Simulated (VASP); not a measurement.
Crystal: FeSi.

```
Fe Si
1.0
     4.40221    0.00000    0.00000
     0.00000    4.40221    0.00000
     0.00000    0.00000    4.40221
Fe Si
4 4
Cartesian
  3.7995 2.8038 1.5984
  2.8038 1.5984 3.7995
  1.5984 3.7995 2.8038
  0.6027 0.6027 0.6027
  0.6986 1.5025 2.8997
  1.5025 2.8997 0.6986
  2.8997 0.6986 1.5025
  3.7036 3.7036 3.7036
```

| Item | Value |
| --- | --- |
| Program | VASP 6.6.1 |
| Task | relaxation of cell and atoms |
| Functional | PBE |
| Potentials or basis | VASP PAW PBE potentials, release 64 (Fe, Si) |
| Cutoff | 600 eV |
| k mesh | 4 × 4 × 4 |
| Occupations | gaussian, width 0.1 eV |
| Spin | no spin polarisation |

At the start: pressure 7.6 GPa; volume 10.66 Å³/atom.

Task: Where does the relaxation end?

Result: Over 5 steps the energy falls by 7.6 meV/atom and the volume is 10.99 Å³/atom (+3.1 %); space group P2_13 (No. 198, to 0.1 Å) before and after.

Step by step:
```csv
step,energy change (eV),largest force (eV/Å),pressure (GPa),volume (Å³)
1,0.0000,0.0904,7.59,85.31
2,0.0495,0.2249,-8.87,91.70
3,-0.0605,0.0531,-0.03,87.96
4,-0.0605,0.0504,0.11,87.90
5,-0.0611,0.0291,0.10,87.94
```

Final structure:
```
Fe Si
1.0
     4.44690    0.00000    0.00000
     0.00000    4.44690    0.00000
     0.00000    0.00000    4.44690
Fe Si
4 4
Cartesian
  3.8382 2.8321 1.6148
  2.8321 1.6148 3.8382
  1.6148 3.8382 2.8321
  0.6087 0.6087 0.6087
  0.7065 1.5169 2.9300
  1.5169 2.9300 0.7065
  2.9300 0.7065 1.5169
  3.7404 3.7404 3.7404
```

Timing: the PBE cell relaxation behind this (8 atoms in its input) took 2.7 min (wall time) on one MPI rank of Intel Xeon (Emerald Rapids). The command was `mpirun -np 1 vasp_std > vasp.out`. The host was shared with other jobs, which can slow a run.
